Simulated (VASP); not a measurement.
# Ti2C (F-43m) in VASP: single point with PBE

Aim: the single point of Ti2C with PBE.

Program: VASP 6.6.1. These are calculated values, not measurements. Logs are shortened: lines on timing, memory, paths and dates and some standing lists are left out, and cuts for length are marked.

**1. The cell of the first run**

Symmetry: F-43m, No. 216, cubic system. The conventional cell has a = 5.630 Å, b = 5.630 Å, c = 5.630 Å, α = 90.00°, β = 90.00°, γ = 90.00°. Ti (site symmetry -43m) has 4 Ti at 2.44 Å and 6 C at 2.81 Å within 3.2 Å. Ti (site symmetry -43m) has 4 C at 2.44 Å and 4 Ti at 2.44 Å within 3.2 Å. C (site symmetry -43m) has 10 Ti at 2.44 to 2.81 Å within 3.2 Å.

**2. Single point, PBE**

INCAR reads:

```
SYSTEM = Ti2C
PREC = Accurate ; ENCUT = 520
EDIFF = 1E-6 ; ISMEAR = 0
SIGMA = 0.1 ; LREAL = .False.
LASPH = .True. ; NELM = 80
ALGO = Normal ; ISIF = 2
LWAVE = .False. ; LCHARG = .True.
GGA = PE ; LELF = .True.
LVHAR = .True. ; NBANDS = 21
```

KPOINTS reads:

```
Automatic mesh
0
Gamma
  6 6 6
  0 0 0
```

POSCAR reads:

```
Ti2C
1.0
    0.0000000000      2.8148275100      2.8148275100
    2.8148275100      0.0000000000      2.8148275100
    2.8148275100      2.8148275100      0.0000000000
Ti C
2 1
Direct
    0.2500000000      0.2500000000      0.2500000000
    0.0000000000      0.0000000000      0.0000000000
    0.7500000000      0.7500000000      0.7500000000
```

Potentials or basis: VASP PAW PBE potentials, release 64 (Ti_sv, C).

Started as:

```bash
$ cat potpaw_PBE.64/Ti_sv/POTCAR potpaw_PBE.64/C/POTCAR > POTCAR
$ mpirun -np 1 vasp_std > vasp.out
```

OUTCAR:

```text
SYSTEM = Ti2C
   PREC = Accurate
   ENCUT = 520
   EDIFF = 1E-6
   ISMEAR = 0
   LREAL = .False.
   LASPH = .True.
   NELM = 80
   ISIF = 2
   GGA = PE

 ion  position               nearest neighbor table
   1  0.250  0.250  0.250-   2 2.44   2 2.44   2 2.44   2 2.44
   2  0.000  0.000  0.000-   3 2.44   3 2.44   3 2.44   1 2.44   1 2.44   1 2.44   3 2.44   1 2.44

   3  0.750  0.750  0.750-   2 2.44   2 2.44   2 2.44   2 2.44

  LATTYP: Found a face centered cubic cell.
 ALAT       =     5.6296550200

  Lattice vectors:

 A1 = (   0.0000000000,   2.8148275100,   2.8148275100)
 A2 = (   2.8148275100,   0.0000000000,   2.8148275100)
 A3 = (   2.8148275100,   2.8148275100,   0.0000000000)

Analysis of symmetry for initial positions (statically):
=====================================================================
 Subroutine PRICEL returns:
 Original cell was already a primitive cell.

 Routine SETGRP: Setting up the symmetry group for a
 face centered cubic supercell.

 Subroutine GETGRP returns: Found 24 space group operations
 (whereof 24 operations were pure point group operations)
 out of a pool of 48 trial point group operations.

The static configuration has the point symmetry T_d .

Analysis of symmetry for dynamics (positions and initial velocities):
=====================================================================
 Subroutine PRICEL returns:
 Original cell was already a primitive cell.

 Routine SETGRP: Setting up the symmetry group for a
 face centered cubic supercell.

 Subroutine GETGRP returns: Found 24 space group operations
 (whereof 24 operations were pure point group operations)
 out of a pool of 48 trial point group operations.

The dynamic configuration has the point symmetry T_d .

 Subroutine INISYM returns: Found 24 space group operations
 (whereof 24 operations are pure point group operations),
 and found     1 'primitive' translations

----------------------------------------------------------------------------------------

                                     Primitive cell

  volume of cell :      44.6052

  direct lattice vectors                    reciprocal lattice vectors
     0.000000000  2.814827510  2.814827510    -0.177630778  0.177630778  0.177630778
     2.814827510  0.000000000  2.814827510     0.177630778 -0.177630778  0.177630778
[... 75 lines left out ...]
   LASPH  =      T    aspherical Exc in radial PAW
   ENCUT  =  520.0 eV  38.22 Ry    6.18 a.u.   7.40  7.40  7.40*2*pi/ulx,y,z
   NELM   =     80;   NELMIN=  2; NELMDL= -5     # of ELM steps
   EDIFF  = 0.1E-05   stopping-criterion for ELM
   LREAL  =      F    real-space projection
   EDIFFG = 0.1E-04   stopping-criterion for IOM
   NSW    =      0    number of steps for IOM
   IBRION =     -1    ionic relax: 0-MD 1-quasi-New 2-CG
   NFREE  =      0    steps in history (QN), initial steepest desc. (CG)
   ISIF   =      2    stress and relaxation
   ISYM   =      2    0-nonsym 1-usesym 2-fastsym
   POTIM  = 0.5000    time-step for ionic-motion
   TEBEG  =    0.0;   TEEND  =   0.0 temperature during run
   PSTRESS=    0.0 pullay stress
   NELECT =      28.0000    total number of electrons
   NUPDOWN=      -1.0000    fix difference up-down
   EMIN   =  10.00;   EMAX   =-10.00  energy-range for DOS
   EFERMI =   0.00;   METHOD = LEGACY
   ISMEAR =     0;   SIGMA  =   0.10  broadening in eV -4-tet -1-fermi 0-gaus
   EFERMI_NEDOS =   21; number of points for ismear=-14 and -15
   IALGO  =     38    algorithm
   IMIX   =      4    mixing-type and parameters
     AMIX     =   0.40;   BMIX     =  1.00
     AMIX_MAG =   1.60;   BMIX_MAG =  1.00
  volume/ion in A,a.u.               =      14.87       100.34
  Fermi-wavevector in a.u.,A,eV,Ry     =   1.401734  2.648894 26.733533  1.964859
  Thomas-Fermi vector in A             =   2.524566
   LORBIT       =      0    0 simple, 1 ext, 2 COOP (PROOUT), +10 PAW based schemes
   GGA     = PE    functional components
   LHFCALC =     F    Hartree Fock is set to
   AEXX    =    0.0000 exact exchange contribution
   IVDW    =     0    specifies the selected vdW correction
   LEPSILON=     F    determine dielectric tensor
   LRPA    =     F    only Hartree local field effects (RPA)
 non-spin polarized calculation
 Gauss-broadening in eV      SIGMA  =   0.10
  energy-cutoff  :      520.00
  volume of cell :       44.61
 maximum number of plane-waves:      1243
 NGX is ok and might be reduce to    30
   NGX = 15   NGY = 15   NGZ = 15

 number of electron      28.0000012 magnetization

 Free energy of the ion-electron system (eV)
  ---------------------------------------------------
  ext. energy  EPLUGINS =         0.00000000
  ---------------------------------------------------
  free energy    TOTEN  =       -20.42602149 eV

  energy without entropy =      -20.37858035  energy(sigma->0) =      -20.40230092

 E-fermi :   7.3221     XC(G=0): -11.1448

 val. band max:        7.3212227467   @ k =   0.5000   0.3333   0.0000
 cond. band min:       7.3308548721   @ k =  -0.3333   0.5000   0.1667
 fundamental gap:      0.0096321254
 Fermi energy:         7.3221133494

 k-point     1 :       0.0000    0.0000    0.0000
  band No.  band energies     occupation
      1     -49.5059      2.00000
      2     -48.9145      2.00000
      3     -25.9609      2.00000
      4     -25.9609      2.00000
      5     -25.9609      2.00000
      6     -25.1556      2.00000
[... 373 lines left out ...]
     20      10.1242      0.00000
     21      11.1151      0.00000

------------------------ aborting loop because EDIFF is reached ----------------------------------------

  FORCE on cell =-STRESS in cart. coord.  units (eV):
  Direction    XX          YY          ZZ          XY          YZ          ZX
  --------------------------------------------------------------------------------------
  -------------------------------------------------------------------------------------
  Total       -2.2677645     -2.2677645     -2.2677645     -0.0000000     -0.0000000      0.0000000
  in kB      -81.4560176    -81.4560176    -81.4560176     -0.0000000     -0.0000000      0.0000000
  external PRESSURE =     -81.4560176 kB  Pullay stress =       0.0000000 kB

 VOLUME and BASIS-vectors are now :
 -----------------------------------------------------------------------------
  energy-cutoff  :      520.00
  volume of cell :       44.61
      direct lattice vectors                 reciprocal lattice vectors
     0.000000000  2.814827510  2.814827510    -0.177630778  0.177630778  0.177630778
     2.814827510  0.000000000  2.814827510     0.177630778 -0.177630778  0.177630778
     2.814827510  2.814827510  0.000000000     0.177630778  0.177630778 -0.177630778

 POSITION                                       TOTAL-FORCE (eV/Angst)
 -----------------------------------------------------------------------------------
      1.40741      1.40741      1.40741         0.000000      0.000000      0.000000
      0.00000      0.00000      0.00000        -0.000000     -0.000000     -0.000000
      4.22224      4.22224      4.22224         0.000000      0.000000      0.000000
 -----------------------------------------------------------------------------------
    total drift:                               -0.000000     -0.000000      0.000000

  FREE ENERGIE OF THE ION-ELECTRON SYSTEM (eV)
  ---------------------------------------------------
  free  energy   TOTEN  =       -20.4260214866 eV

  energy  without entropy=      -20.3785803515  energy(sigma->0) =      -20.40230092
```

Run time: 48 s. Hardware: 1 thread of AMD EPYC 7R13, shared host; peak memory 0.14 GiB.

What came out:

| Item | Value |
| --- | --- |
| Free energy | -20.4260 eV |
| Pressure | -8.1 GPa |
| Band gap on the k mesh | zero (band 14 reaches 7.35 eV, above the bottom of band 15 at 7.09 eV) |

Levels at points of the mesh, in eV from the Fermi level:
| k point | band 10 | band 11 | band 12 | band 13 | band 14 | band 15 | band 16 | band 17 | band 18 | band 19 |
| --- | --- | --- | --- | --- | --- | --- | --- | --- | --- | --- |
| (0.00, 0.00, 0.00) | -2.23 | -2.23 | -2.23 | -0.94 | -0.94 | 0.44 | 0.44 | 0.44 | 1.34 | 3.91 |
| (0.50, 0.00, 0.00) | -4.26 | -2.91 | -2.91 | -0.36 | -0.36 | 0.05 | 1.98 | 1.98 | 2.64 | 2.86 |
| (0.50, 0.50, 0.00) | -3.92 | -1.77 | -1.77 | -1.18 | -0.27 | 0.15 | 0.15 | 1.24 | 1.52 | 1.94 |
